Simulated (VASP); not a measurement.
# Nb3Sn (Pm-3n) in VASP: a series of runs

The runs below take Nb3Sn through single point, with r2SCAN.

Everything below comes from runs of VASP 6.6.1. Logs are shortened: lines on timing, memory, paths and dates and some standing lists are left out, and cuts for length are marked.

**1. The cell of the first run**

Symmetry: Pm-3n, No. 223, cubic system. The conventional cell has a = 5.303 Å, b = 5.303 Å, c = 5.303 Å, α = 90.00°, β = 90.00°, γ = 90.00°. Nb (site symmetry -4m2) has 10 Nb at 2.65 to 3.25 Å and 4 Sn at 2.96 Å within 3.5 Å. Within 3.9 Å of Sn (site symmetry m-3) lie 12 Nb at 2.96 Å.

**2. Single point, r2SCAN**

File POSCAR:

```
Nb3Sn
1.0
    5.3034316929      0.0000000000      0.0000000000
    0.0000000000      5.3034316929      0.0000000000
    0.0000000000      0.0000000000      5.3034316929
Nb Sn
6 2
Direct
    0.2500000000      0.0000000000      0.5000000000
    0.5000000000      0.7500000000      0.0000000000
    0.7500000000      0.0000000000      0.5000000000
    0.5000000000      0.2500000000      0.0000000000
    0.0000000000      0.5000000000      0.7500000000
    0.0000000000      0.5000000000      0.2500000000
    0.0000000000      0.0000000000      0.0000000000
    0.5000000000      0.5000000000      0.5000000000
```

File INCAR.step1:

```
PREC = Accurate
ENCUT = 520
ISMEAR = 0
SIGMA = 0.05
LREAL = False
LASPH = True
NELM = 60
NBANDS = 63
GGA = PE
ALGO = Normal
EDIFF = 1E-4
LWAVE = True
LCHARG = False
```

File INCAR.step2:

```
PREC = Accurate
ENCUT = 520
EDIFF = 1E-6
ISMEAR = 0
SIGMA = 0.05
LREAL = False
LASPH = True
NELM = 60
ALGO = Normal
ISIF = 2
LWAVE = False
LCHARG = False
METAGGA = R2SCAN
LMIXTAU = True
NBANDS = 63
ISTART = 1
```

File KPOINTS:

```
Automatic mesh
0
Gamma
  6 6 6
```

Potentials or basis: VASP PAW PBE potentials, release 64 (Nb_sv, Sn_d).

On the command line:

```bash
$ cat potpaw_PBE.64/Nb_sv/POTCAR potpaw_PBE.64/Sn_d/POTCAR > POTCAR
$ cp INCAR.step1 INCAR
$ mpirun -np 1 vasp_std > vasp.out
$ cp INCAR.step2 INCAR
$ mpirun -np 1 vasp_std > vasp.out
```

OUTCAR:

```text
PREC = Accurate
   ENCUT = 520
   EDIFF = 1E-6
   ISMEAR = 0
   LREAL = False
   LASPH = True
   NELM = 60
   ISIF = 2
   METAGGA = R2SCAN
   ISTART = 1

 ion  position               nearest neighbor table
   1  0.250  0.000  0.500-   3 2.65   3 2.65   8 2.96   7 2.96   8 2.96   7 2.96
   2  0.500  0.750  0.000-   4 2.65   4 2.65   8 2.96   8 2.96   7 2.96   7 2.96
   3  0.750  0.000  0.500-   1 2.65   1 2.65   8 2.96   7 2.96   8 2.96   7 2.96
   4  0.500  0.250  0.000-   2 2.65   2 2.65   8 2.96   8 2.96   7 2.96   7 2.96
   5  0.000  0.500  0.750-   6 2.65   6 2.65   8 2.96   7 2.96   7 2.96   8 2.96
   6  0.000  0.500  0.250-   5 2.65   5 2.65   8 2.96   7 2.96   7 2.96   8 2.96
   7  0.000  0.000  0.000-   1 2.96   2 2.96   3 2.96   4 2.96   5 2.96   6 2.96   1 2.96   3 2.96
                             5 2.96   6 2.96   2 2.96   4 2.96
   8  0.500  0.500  0.500-   1 2.96   2 2.96   3 2.96   4 2.96   5 2.96   6 2.96   2 2.96   4 2.96
                             1 2.96   3 2.96   5 2.96   6 2.96

  LATTYP: Found a simple cubic cell.
 ALAT       =     5.3034316929

  Lattice vectors:

 A1 = (   5.3034316929,   0.0000000000,   0.0000000000)
 A2 = (   0.0000000000,   5.3034316929,   0.0000000000)
 A3 = (   0.0000000000,   0.0000000000,   5.3034316929)

Analysis of symmetry for initial positions (statically):
=====================================================================
 Subroutine PRICEL returns:
 Original cell was already a primitive cell.

 Routine SETGRP: Setting up the symmetry group for a
 simple cubic supercell.

 Subroutine GETGRP returns: Found 48 space group operations
 (whereof 24 operations were pure point group operations)
 out of a pool of 48 trial point group operations.

The static configuration has the point symmetry T_h .
 The point group associated with its full space group is O_h .

Analysis of symmetry for dynamics (positions and initial velocities):
=====================================================================
 Subroutine PRICEL returns:
 Original cell was already a primitive cell.

 Routine SETGRP: Setting up the symmetry group for a
 simple cubic supercell.

 Subroutine GETGRP returns: Found 48 space group operations
 (whereof 24 operations were pure point group operations)
 out of a pool of 48 trial point group operations.

The dynamic configuration has the point symmetry T_h .
 The point group associated with its full space group is O_h .

 Subroutine INISYM returns: Found 48 space group operations
 (whereof 24 operations are pure point group operations),
 and found     1 'primitive' translations

----------------------------------------------------------------------------------------

                                     Primitive cell

  volume of cell :     149.1664

  direct lattice vectors                    reciprocal lattice vectors
     5.303431693  0.000000000  0.000000000     0.188557157  0.000000000  0.000000000
     0.000000000  5.303431693  0.000000000     0.000000000  0.188557157  0.000000000
     0.000000000  0.000000000  5.303431693     0.000000000  0.000000000  0.188557157

  length of vectors
     5.303431693  5.303431693  5.303431693     0.188557157  0.188557157  0.188557157

  position of ions in fractional coordinates (direct lattice)
     0.250000000  0.000000000  0.500000000
     0.500000000  0.750000000  0.000000000
     0.750000000  0.000000000  0.500000000
     0.500000000  0.250000000  0.000000000
     0.000000000  0.500000000  0.750000000
     0.000000000  0.500000000  0.250000000
     0.000000000  0.000000000  0.000000000
     0.500000000  0.500000000  0.500000000

  ion indices of the primitive-cell ions
   primitive index   ion index
                 1           1
                 2           2
                 3           3
                 4           4
                 5           5
                 6           6
                 7           7
                 8           8

----------------------------------------------------------------------------------------

 KPOINTS: Automatic mesh

Automatic generation of k-mesh.
 Grid dimensions read from file:
 generate k-points for:    6    6    6

 Generating k-lattice:

  Cartesian coordinates                     Fractional coordinates (reciprocal lattice)
     0.031426193  0.000000000  0.000000000     0.166666667  0.000000000  0.000000000
     0.000000000  0.031426193  0.000000000     0.000000000  0.166666667  0.000000000
     0.000000000  0.000000000  0.031426193     0.000000000  0.000000000  0.166666667

  Length of vectors
     0.031426193  0.031426193  0.031426193

  Shift w.r.t. Gamma in fractional coordinates (k-lattice)
     0.000000000  0.000000000  0.000000000

 Subroutine IBZKPT returns following result:
 ===========================================

 Found     20 irreducible k-points:

 Following reciprocal coordinates:
            Coordinates               Weight
  0.000000  0.000000  0.000000      1.000000
  0.166667  0.000000  0.000000      6.000000
  0.333333  0.000000  0.000000      6.000000
  0.500000  0.000000  0.000000      3.000000
  0.166667  0.166667  0.000000     12.000000
  0.333333  0.166667  0.000000     24.000000
[... 12 lines left out ...]
  0.500000  0.500000  0.333333      6.000000
  0.500000  0.500000  0.500000      1.000000
   k-points           NKPTS =     20   k-points in BZ     NKDIM =     20   number of bands    NBANDS=     63
   number of dos      NEDOS =    301   number of ions     NIONS =      8
   total plane-waves  NPLWV =  64000
   dimension x,y,z NGX =    40 NGY =   40 NGZ =   40
   dimension x,y,z NGXF=    80 NGYF=   80 NGZF=   80
   ions per type =               6   2
   NGX,Y,Z   is equivalent  to a cutoff of  12.54, 12.54, 12.54 a.u.
   NGXF,Y,Z  is equivalent  to a cutoff of  25.08, 25.08, 25.08 a.u.
 SYSTEM =  unknown system
   PREC   = accura    normal or accurate (medium, high low for compatibility)
   ISTART =      1    job   : 0-new  1-cont  2-samecut
   ICHARG =      0    charge: 1-file 2-atom 10-const
   ISPIN  =      1    spin polarized calculation?
   LNONCOLLINEAR =      F non collinear calculations
   LSORBIT =      F    spin-orbit coupling
   LASPH  =      T    aspherical Exc in radial PAW
   ENCUT  =  520.0 eV  38.22 Ry    6.18 a.u.   9.86  9.86  9.86*2*pi/ulx,y,z
   NELM   =     60;   NELMIN=  2; NELMDL=  0     # of ELM steps
   EDIFF  = 0.1E-05   stopping-criterion for ELM
   LREAL  =      F    real-space projection
   EDIFFG = 0.1E-04   stopping-criterion for IOM
   NSW    =      0    number of steps for IOM
   IBRION =     -1    ionic relax: 0-MD 1-quasi-New 2-CG
   NFREE  =      0    steps in history (QN), initial steepest desc. (CG)
   ISIF   =      2    stress and relaxation
   ISYM   =      2    0-nonsym 1-usesym 2-fastsym
   POTIM  = 0.5000    time-step for ionic-motion
   TEBEG  =    0.0;   TEEND  =   0.0 temperature during run
   PSTRESS=    0.0 pullay stress
   NELECT =     106.0000    total number of electrons
   NUPDOWN=      -1.0000    fix difference up-down
   EMIN   =  10.00;   EMAX   =-10.00  energy-range for DOS
   EFERMI =   0.00;   METHOD = LEGACY
   ISMEAR =     0;   SIGMA  =   0.05  broadening in eV -4-tet -1-fermi 0-gaus
   EFERMI_NEDOS =   21; number of points for ismear=-14 and -15
   IALGO  =     38    algorithm
   IMIX   =      4    mixing-type and parameters
     AMIX     =   0.40;   BMIX     =  1.00
     AMIX_MAG =   1.60;   BMIX_MAG =  1.00
  volume/ion in A,a.u.               =      18.65       125.83
  Fermi-wavevector in a.u.,A,eV,Ry     =   1.460898  2.760696 29.037855  2.134222
  Thomas-Fermi vector in A             =   2.577293
   LORBIT       =      0    0 simple, 1 ext, 2 COOP (PROOUT), +10 PAW based schemes
   METAGGA = R2SCAN    functional components
   LHFCALC =     F    Hartree Fock is set to
   AEXX    =    0.0000 exact exchange contribution
   IVDW    =     0    specifies the selected vdW correction
   LEPSILON=     F    determine dielectric tensor
   LRPA    =     F    only Hartree local field effects (RPA)
 non-spin polarized calculation
 Gauss-broadening in eV      SIGMA  =   0.05
  energy-cutoff  :      520.00
  volume of cell :      149.17
 maximum number of plane-waves:      4052
 NGX is ok and might be reduce to    40

 number of electron     106.0000033 magnetization

 Free energy of the ion-electron system (eV)
  ---------------------------------------------------
  ext. energy  EPLUGINS =         0.00000000
  ---------------------------------------------------
  free energy    TOTEN  =      -200.35688062 eV

  energy without entropy =     -200.33982965  energy(sigma->0) =     -200.34835513

 E-fermi :  11.2615     XC(G=0): -13.4240

 val. band max:       11.2600016427   @ k =   0.1667   0.0000   0.0000
 cond. band min:      11.2625732806   @ k =   0.1667   0.1667   0.1667
 fundamental gap:      0.0025716378
 Fermi energy:        11.2614653174

 k-point     1 :       0.0000    0.0000    0.0000
  band No.  band energies     occupation
      1     -45.1663      2.00000
      2     -45.0891      2.00000
      3     -45.0891      2.00000
      4     -44.8568      2.00000
      5     -44.8568      2.00000
      6     -44.8568      2.00000
[... 55 lines left out ...]
     62      15.0803      0.00000
     63      15.2820      0.00000

 k-point     2 :       0.1667    0.0000    0.0000
  band No.  band energies     occupation
      1     -45.1578      2.00000
      2     -45.0929      2.00000
      3     -45.0773      2.00000
      4     -44.8741      2.00000
      5     -44.8568      2.00000
      6     -44.8568      2.00000
[... 55 lines left out ...]
     62      14.9943      0.00000
     63      15.0107      0.00000

 k-point     3 :       0.3333    0.0000    0.0000
  band No.  band energies     occupation
      1     -45.1391      2.00000
      2     -45.1038      2.00000
      3     -45.0403      2.00000
      4     -44.9209      2.00000
      5     -44.8568      2.00000
      6     -44.8568      2.00000
[... 1111 lines left out ...]
     62      13.9185      0.00000
     63      14.1331      0.00000

 k-point    20 :       0.5000    0.5000    0.5000
  band No.  band energies     occupation
      1     -44.9877      2.00000
      2     -44.9877      2.00000
      3     -44.9877      2.00000
      4     -44.9877      2.00000
      5     -44.9877      2.00000
      6     -44.9877      2.00000
[... 55 lines left out ...]
     62      13.8750      0.00000
     63      13.8750      0.00000

------------------------ aborting loop because EDIFF is reached ----------------------------------------

  FORCE on cell =-STRESS in cart. coord.  units (eV):
  Direction    XX          YY          ZZ          XY          YZ          ZX
  --------------------------------------------------------------------------------------
  -------------------------------------------------------------------------------------
  Total       -0.0939200     -0.0939200     -0.0939200      0.0000000      0.0000000     -0.0000000
  in kB       -1.0087824     -1.0087824     -1.0087824      0.0000000      0.0000000     -0.0000000
  external PRESSURE =      -1.0087824 kB  Pullay stress =       0.0000000 kB

 VOLUME and BASIS-vectors are now :
 -----------------------------------------------------------------------------
  energy-cutoff  :      520.00
  volume of cell :      149.17
      direct lattice vectors                 reciprocal lattice vectors
     5.303431693  0.000000000  0.000000000     0.188557157  0.000000000  0.000000000
     0.000000000  5.303431693  0.000000000     0.000000000  0.188557157  0.000000000
     0.000000000  0.000000000  5.303431693     0.000000000  0.000000000  0.188557157

 POSITION                                       TOTAL-FORCE (eV/Angst)
 -----------------------------------------------------------------------------------
      1.32586      0.00000      2.65172        -0.000000      0.000000     -0.000000
      2.65172      3.97757      0.00000         0.000000     -0.000000     -0.000000
      3.97757      0.00000      2.65172         0.000000     -0.000000      0.000000
      2.65172      1.32586      0.00000        -0.000000      0.000000      0.000000
      0.00000      2.65172      3.97757         0.000000      0.000000     -0.000000
      0.00000      2.65172      1.32586         0.000000      0.000000      0.000000
      0.00000      0.00000      0.00000         0.000000      0.000000     -0.000000
      2.65172      2.65172      2.65172         0.000000      0.000000     -0.000000
 -----------------------------------------------------------------------------------
    total drift:                                0.000000     -0.000000      0.000000

  FREE ENERGIE OF THE ION-ELECTRON SYSTEM (eV)
  ---------------------------------------------------
  free  energy   TOTEN  =      -200.3568806188 eV

  energy  without entropy=     -200.3398296482  energy(sigma->0) =     -200.34835513
```

It took 11 min on 1 thread of AMD EPYC 7R13 (Zen 3), shared host; peak memory 0.3 GiB.

What came out:

```
Free energy            : -200.3569 eV
Pressure               : -0.1 GPa
Band gap on the k mesh : zero (bands 53 and 54 overlap by 0.62 eV)
```

Levels at points of the mesh, in eV from the Fermi level:
```
           k point  band 50  band 51  band 52  band 53  band 54  band 55  band 56  band 57
(0.00, 0.00, 0.00)    -0.63    -0.63    -0.63    -0.06    -0.06     2.59     2.59     2.59
(0.50, 0.00, 0.00)    -1.03    -0.92    -0.92    -0.43    -0.43     1.59     1.59     2.36
(0.50, 0.50, 0.00)     0.10     0.10     0.20     0.20     0.63     0.63     0.67     0.77
(0.50, 0.50, 0.50)     0.07     0.07     0.07     0.07     0.07     0.10     0.10     0.10
```

Caveat: the PAW data sets were made with another functional, which shifts forces and pressure a little; spin-orbit coupling is left out, which moves the levels of the heavy elements.

**3. Single point, r2SCAN**

This run uses another cell than the first one, of 18.80 Å³/atom.

Changes to POSCAR since step 2:

```diff
@@ -2,5 +2,5 @@
 1.0
-    5.3034316929      0.0000000000      0.0000000000
-    0.0000000000      5.3034316929      0.0000000000
-    0.0000000000      0.0000000000      5.3034316929
+    5.3177220166      0.0000000000      0.0000000000
+    0.0000000000      5.3177220166      0.0000000000
+    0.0000000000      0.0000000000      5.3177220166
 Nb Sn
```

File INCAR.step1:

```
ALGO     = Normal         # electronic algorithm
EDIFF    = 1E-4           # SCF threshold, eV
ENCUT    = 520            # plane-wave cutoff, eV
GGA      = PE             # functional
ISMEAR   = 0              # smearing method
LASPH    = True           # aspherical terms in the spheres
LCHARG   = False          # write CHGCAR
LREAL    = False          # projectors in reciprocal space
LWAVE    = True           # write WAVECAR
NBANDS   = 63             # bands
NELM     = 60             # most SCF steps
PREC     = Accurate       # precision mode
SIGMA    = 0.05           # smearing width, eV
```

File INCAR.step2:

```
ALGO     = Normal         # electronic algorithm
EDIFF    = 1E-7           # SCF threshold, eV
ENCUT    = 520            # plane-wave cutoff, eV
ISIF     = 2              # what is computed and relaxed
ISMEAR   = 0              # smearing method
ISTART   = 1            
LASPH    = True           # aspherical terms in the spheres
LCHARG   = True           # write CHGCAR
LELF     = True           # ELF
LMIXTAU  = True         
LREAL    = False          # projectors in reciprocal space
LVHAR    = True         
LWAVE    = False          # write WAVECAR
METAGGA  = R2SCAN         # meta-GGA
NBANDS   = 63             # bands
NELM     = 60             # most SCF steps
PREC     = Accurate       # precision mode
SIGMA    = 0.05           # smearing width, eV
```

File KPOINTS:

```
k-points
0
Gamma
  6 6 6
```

Potentials or basis: VASP PAW PBE potentials, release 64 (Nb_sv, Sn_d).

On the command line:

```bash
$ cat potpaw_PBE.64/Nb_sv/POTCAR potpaw_PBE.64/Sn_d/POTCAR > POTCAR
$ cp INCAR.step1 INCAR
$ mpirun -np 1 vasp_std > vasp.out
$ cp INCAR.step2 INCAR
$ mpirun -np 1 vasp_std > vasp.out
```

It took 12 min on 1 thread of AMD EPYC 7R13 (Zen 3), shared host; peak memory 0.3 GiB.

The run converged. Its results:

| Quantity | Value |
| --- | --- |
| Free energy | -200.3516 eV |
| Pressure | -1.5 GPa |
| Band gap on the k mesh | zero (bands 53 and 54 overlap by 0.64 eV) |

Levels at points of the mesh, in eV from the Fermi level:
```tsv
k point	band 49	band 50	band 51	band 52	band 53	band 54	band 55	band 56	band 57	band 58
(0.00, 0.00, 0.00)	-1.43	-0.62	-0.62	-0.62	-0.06	-0.06	2.57	2.57	2.57	2.62
(0.50, 0.00, 0.00)	-1.01	-1.01	-0.90	-0.90	-0.43	-0.43	1.57	1.57	2.34	2.34
(0.50, 0.50, 0.00)	0.09	0.09	0.09	0.20	0.20	0.62	0.62	0.67	0.76	1.00
(0.50, 0.50, 0.50)	0.06	0.06	0.06	0.06	0.06	0.06	0.11	0.11	0.11	0.11
```

Caveat: the PAW data sets were made with another functional, which shifts forces and pressure a little; spin-orbit coupling is left out, which moves the levels of the heavy elements.
